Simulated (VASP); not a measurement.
# ZnO (P6_3mc) in VASP: single point with HSE06

Aim: the single point of ZnO with HSE06.

Program: VASP 6.6.1. These are calculated values, not measurements. Logs are shortened: lines on timing, memory, paths and dates and some standing lists are left out, and cuts for length are marked.

### 1 The cell of the first run

Symmetry: P6_3mc, No. 186, hexagonal system. Conventional cell: a = 3.230 Å, b = 3.230 Å, c = 5.214 Å, α = 90.00°, β = 90.00°, γ = 120.00°. Within 2.6 Å of Zn (site symmetry 3m) lie 4 O at 1.97 to 1.98 Å. O (site symmetry 3m) has 4 Zn at 1.97 to 1.98 Å within 2.6 Å.

### 2 Single point, HSE06

POSCAR

```
ZnO
1.0
    3.2300572067      0.0000000000      0.0000000000
   -1.6150286033      2.7973115966      0.0000000000
    0.0000000000      0.0000000000      5.2141142653
Zn O
2 2
Direct
    0.3333333333      0.6666666667      0.5000326392
    0.6666666667      0.3333333333      0.0000326392
    0.6666666667      0.3333333333      0.3789773608
    0.3333333333      0.6666666667      0.8789773608
```

INCAR.step1

```
SYSTEM = ZnO
  PREC = Accurate
  ENCUT = 520
  EDIFF = 1E-5
  ISMEAR = 0
  SIGMA = 0.01
  LREAL = .FALSE.
  LASPH = .TRUE.
  NELM = 100
  ALGO = Normal
  ISIF = 2
  LWAVE = .TRUE.
  LCHARG = .FALSE.
  NBANDS = 26
  GGA = PE
  KPAR = 2
```

INCAR.step2

```
SYSTEM = ZnO
  PREC = Accurate
  ENCUT = 520
  EDIFF = 1E-6
  ISMEAR = 0
  SIGMA = 0.01
  LREAL = .FALSE.
  LASPH = .TRUE.
  NELM = 100
  ALGO = Normal
  ISIF = 2
  LWAVE = .FALSE.
  LCHARG = .FALSE.
  GGA = PE
  LHFCALC = .TRUE.
  HFSCREEN = 0.2079
  PRECFOCK = Normal
  NBANDS = 26
  ISTART = 1
  KPAR = 2
```

KPOINTS

```
regular mesh
0
G
  6 6 4
  0 0 0
```

Potentials or basis: VASP PAW PBE potentials, release 64 (Zn, O).

On the command line:

```
> cat potpaw_PBE.64/Zn/POTCAR potpaw_PBE.64/O/POTCAR > POTCAR
> cp INCAR.step1 INCAR
> mpirun -np 2 vasp_std > vasp.out
> cp INCAR.step2 INCAR
> mpirun -np 2 vasp_std > vasp.out
```

OUTCAR:

```text
SYSTEM = ZnO
   PREC = Accurate
   ENCUT = 520
   EDIFF = 1E-6
   ISMEAR = 0
   LREAL = .FALSE.
   LASPH = .TRUE.
   NELM = 100
   ISIF = 2
   GGA = PE
   LHFCALC = .TRUE.
   HFSCREEN = 0.2079
   PRECFOCK = Normal
   ISTART = 1

 ion  position               nearest neighbor table
   1  0.333  0.667  0.500-   3 1.97   3 1.97   3 1.97   4 1.98
   2  0.667  0.333  0.000-   4 1.97   4 1.97   4 1.97   3 1.98
   3  0.667  0.333  0.379-   1 1.97   1 1.97   1 1.97   2 1.98
   4  0.333  0.667  0.879-   2 1.97   2 1.97   2 1.97   1 1.98

  LATTYP: Found a hexagonal cell.
 ALAT       =     3.2300572067
 C/A-ratio  =     1.6142482723

  Lattice vectors:

 A1 = (   3.2300572067,   0.0000000000,   0.0000000000)
 A2 = (  -1.6150286033,   2.7973115966,   0.0000000000)
 A3 = (   0.0000000000,   0.0000000000,   5.2141142653)

Analysis of symmetry for initial positions (statically):
=====================================================================
 Subroutine PRICEL returns:
 Original cell was already a primitive cell.

 Routine SETGRP: Setting up the symmetry group for a
 hexagonal supercell.

 Subroutine GETGRP returns: Found 12 space group operations
 (whereof  6 operations were pure point group operations)
 out of a pool of 24 trial point group operations.

The static configuration has the point symmetry C_3v.
 The point group associated with its full space group is C_6v.

Analysis of symmetry for dynamics (positions and initial velocities):
=====================================================================
 Subroutine PRICEL returns:
 Original cell was already a primitive cell.

 Routine SETGRP: Setting up the symmetry group for a
 hexagonal supercell.

 Subroutine GETGRP returns: Found 12 space group operations
 (whereof  6 operations were pure point group operations)
 out of a pool of 24 trial point group operations.

The dynamic configuration has the point symmetry C_3v.
 The point group associated with its full space group is C_6v.

 Subroutine INISYM returns: Found 12 space group operations
 (whereof  6 operations are pure point group operations),
 and found     1 'primitive' translations

----------------------------------------------------------------------------------------

[... 96 lines left out ...]
   IBRION =     -1    ionic relax: 0-MD 1-quasi-New 2-CG
   NFREE  =      0    steps in history (QN), initial steepest desc. (CG)
   ISIF   =      2    stress and relaxation
   ISYM   =      3    0-nonsym 1-usesym 2-fastsym
   POTIM  = 0.5000    time-step for ionic-motion
   TEBEG  =    0.0;   TEEND  =   0.0 temperature during run
   PSTRESS=    0.0 pullay stress
   NELECT =      36.0000    total number of electrons
   NUPDOWN=      -1.0000    fix difference up-down
   EMIN   =  10.00;   EMAX   =-10.00  energy-range for DOS
   EFERMI =   0.00;   METHOD = LEGACY
   ISMEAR =     0;   SIGMA  =   0.01  broadening in eV -4-tet -1-fermi 0-gaus
   EFERMI_NEDOS =   21; number of points for ismear=-14 and -15
   IALGO  =     38    algorithm
   IMIX   =      1    mixing-type and parameters
     AMIX     =   0.40;   BMIX     =  1.00
     AMIX_MAG =   1.60;   BMIX_MAG =  1.00
  volume/ion in A,a.u.               =      11.78        79.48
  Fermi-wavevector in a.u.,A,eV,Ry     =   1.496690  2.828334 30.478143  2.240080
  Thomas-Fermi vector in A             =   2.608674
   LORBIT       =      0    0 simple, 1 ext, 2 COOP (PROOUT), +10 PAW based schemes
   GGA     = PE    functional components
   LHFCALC =     T    Hartree Fock is set to
   PRECFOCK=normal    Normal, Fast or Accurate (Low or Medium for compatibility)
   ENCUT4O =  -1.0   cutoff for four orbital integrals eV
   NKREDX  =     1    reduce k-point grid by
   NKREDY  =     1    reduce k-point grid by
   NKREDZ  =     1    reduce k-point grid by
   AEXX    =    0.2500 exact exchange contribution
   HFSCREEN=    0.2079 screening length (either q_TF or 0.3 A-1)
   HFSCREENC=   0.2079 screening length for correlation (either q_TF or 0.3 A-1)
   ENCUTFOCK=  -1.0 apply spherical cutoff to Coloumb kernel
   IVDW    =     0    specifies the selected vdW correction
   LEPSILON=     F    determine dielectric tensor
   LRPA    =     F    only Hartree local field effects (RPA)
 non-spin polarized calculation
 Gauss-broadening in eV      SIGMA  =   0.01
  energy-cutoff  :      520.00
  volume of cell :       47.11
 maximum number of plane-waves:      1290
  NGX = 20; NGY = 20; NGZ = 30

 number of electron      36.0000013 magnetization

 Free energy of the ion-electron system (eV)
  ---------------------------------------------------
  ext. energy  EPLUGINS =         0.00000000
  ---------------------------------------------------
  free energy    TOTEN  =       -22.70405053 eV

  energy without entropy =      -22.70405053  energy(sigma->0) =      -22.70405053

 E-fermi :   0.0805     XC(G=0):  -8.9624

 val. band max:        0.0356529722   @ k =   0.0000   0.0000   0.0000
 cond. band min:       2.5252525026   @ k =   0.0000   0.0000   0.0000
 fundamental gap:      2.4895995304
 Fermi energy:         0.0805018067

 k-point     1 :       0.0000    0.0000    0.0000
  band No.  band energies     occupation
      1     -19.5415      2.00000
      2     -18.7831      2.00000
      3      -6.6448      2.00000
      4      -6.6448      2.00000
      5      -6.6126      2.00000
      6      -6.4448      2.00000
[... 598 lines left out ...]
     25      17.7214      0.00000
     26      17.7214      0.00000

------------------------ aborting loop because EDIFF is reached ----------------------------------------

  FORCE on cell =-STRESS in cart. coord.  units (eV):
  Direction    XX          YY          ZZ          XY          YZ          ZX
  --------------------------------------------------------------------------------------
  -------------------------------------------------------------------------------------
  Total        1.0155207      1.0155207      0.8972408      0.0000000      0.0000000      0.0000000
  in kB       34.5356589     34.5356589     30.5132161      0.0000000      0.0000000      0.0000000
  external PRESSURE =      33.1948446 kB  Pullay stress =       0.0000000 kB

 VOLUME and BASIS-vectors are now :
 -----------------------------------------------------------------------------
  energy-cutoff  :      520.00
  volume of cell :       47.11
      direct lattice vectors                 reciprocal lattice vectors
     3.230057207  0.000000000  0.000000000     0.309592040  0.178743048  0.000000000
    -1.615028603  2.797311597  0.000000000     0.000000000  0.357486095  0.000000000
     0.000000000  0.000000000  5.214114265     0.000000000  0.000000000  0.191787128

 POSITION                                       TOTAL-FORCE (eV/Angst)
 -----------------------------------------------------------------------------------
     -0.00000      1.86487      2.60723        -0.000000     -0.000000     -0.013159
      1.61503      0.93244      0.00017         0.000000     -0.000000     -0.013159
      1.61503      0.93244      1.97603         0.000000     -0.000000      0.013159
     -0.00000      1.86487      4.58309        -0.000000      0.000000      0.013159
 -----------------------------------------------------------------------------------
    total drift:                                0.000001      0.000002     -0.001383

  FREE ENERGIE OF THE ION-ELECTRON SYSTEM (eV)
  ---------------------------------------------------
  free  energy   TOTEN  =       -22.7040505273 eV

  energy  without entropy=      -22.7040505273  energy(sigma->0) =      -22.70405053
```

OUTCAR.step1:

```text
SYSTEM = ZnO
   PREC = Accurate
   ENCUT = 520
   EDIFF = 1E-5
   ISMEAR = 0
   LREAL = .FALSE.
   LASPH = .TRUE.
   NELM = 100
[... 833 lines left out ...]
      1.61503      0.93244      0.00017        -0.000000     -0.000000     -0.000715
      1.61503      0.93244      1.97603         0.000000      0.000000      0.000715
     -0.00000      1.86487      4.58309         0.000000      0.000000      0.000715
 -----------------------------------------------------------------------------------
    total drift:                                0.000000      0.000001     -0.000266

  FREE ENERGIE OF THE ION-ELECTRON SYSTEM (eV)
  ---------------------------------------------------
  free  energy   TOTEN  =       -17.8003385058 eV

  energy  without entropy=      -17.8003385058  energy(sigma->0) =      -17.80033851
```

OSZICAR.step1:

```text
N       E                     dE             d eps       ncg     rms          rms(c)
DAV:   1     0.292609690226E+03    0.29261E+03   -0.18441E+04  1108   0.203E+03
DAV:   2     0.931747642720E+01   -0.28329E+03   -0.26535E+03  1164   0.409E+02
DAV:   3    -0.204870938720E+02   -0.29805E+02   -0.29432E+02  1188   0.135E+02
DAV:   4    -0.210428071247E+02   -0.55571E+00   -0.55473E+00  1256   0.188E+01
DAV:   5    -0.210456132769E+02   -0.28062E-02   -0.28060E-02  1182   0.137E+00    0.150E+01
DAV:   6    -0.176218080219E+02    0.34238E+01   -0.65218E+00  1686   0.612E+01    0.919E+00
DAV:   7    -0.178385743878E+02   -0.21677E+00   -0.29869E+00  1134   0.170E+01    0.549E+00
DAV:   8    -0.178499621409E+02   -0.11388E-01   -0.50144E-01  1618   0.770E+00    0.165E+00
DAV:   9    -0.177974530114E+02    0.52509E-01   -0.10774E-01  1608   0.657E+00    0.294E-01
DAV:  10    -0.178002421950E+02   -0.27892E-02   -0.38014E-02  1118   0.134E+00    0.134E-01
DAV:  11    -0.178002941351E+02   -0.51940E-04   -0.53934E-04  1188   0.248E-01    0.356E-02
DAV:  12    -0.178003298479E+02   -0.35713E-04   -0.97079E-05  1248   0.259E-01    0.192E-02
DAV:  13    -0.178003385058E+02   -0.86580E-05   -0.23000E-05  1074   0.101E-01
   1 F= -.17800339E+02 E0= -.17800339E+02  d E =-.130548E-12
```

It took 1.9 h on 2 MPI ranks of Intel Xeon Platinum 8259CL at 2.50GHz (Skylake/Cascade Lake), shared host; peak memory 0.28 GiB.

Results:

- Free energy: -22.7041 eV
- Pressure: 3.3 GPa
- Largest force: 0.013 eV/Å
- Band gap on the k mesh: 2.49 eV

Forces on the atoms (eV/Å):
```
Zn   0.000  0.000 -0.013
Zn   0.000  0.000 -0.013
O    0.000  0.000  0.013
O    0.000  0.000  0.013
```

Caveat: the cell stands under pressure; the PAW data sets were made with another functional, which shifts forces and pressure a little.
